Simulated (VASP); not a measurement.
Crystal: CdSe.

```
Cd Se
1.0
     4.30000    0.00000    0.00000
    -2.15000    3.72391    0.00000
     0.00000    0.00000    7.02000
Cd Se
2 2
Direct
  0.66667 0.33333 0.50000
  0.33333 0.66667 0.00000
  0.66667 0.33333 0.88500
  0.33333 0.66667 0.38500
```

Program: VASP 6.6.1. Alike in all runs: task single point; cell as given.

Order these runs on this cell by their pressure, lowest first.
A. level PBE; potentials or basis VASP PAW PBE potentials, release 64 (Cd, Se); spin non-collinear, zero start, SOC; k mesh 10 × 10 × 5; cutoff (eV) 500; smearing fermi-dirac 0.1 eV
B. level PBEsol; potentials or basis VASP PAW PBE potentials, release 64 (Cd, Se); spin non-collinear, zero start, SOC; k mesh 7 × 7 × 4; cutoff (eV) 520; smearing fermi-dirac 0.05 eV
C. level LDA; potentials or basis VASP PAW LDA potentials, release 64 (Cd, Se); spin off; k mesh 7 × 7 × 4; cutoff (eV) 520; smearing fermi-dirac 0.05 eV

C (-1.4 GPa), B (0.5 GPa), A (3.3 GPa).

Caveats: the cell stands under pressure (at least some runs); the PAW data sets were made with another functional, which shifts forces and pressure a little (at least some runs).

Cost: 3 timed runs behind this (inputs of 4 atoms) took 53 s to 12 min of wall time each, on one MPI rank of Intel Xeon Platinum 8488C (Sapphire Rapids) or virtual AMD Turin. The hosts were shared with other jobs, which can slow a run.
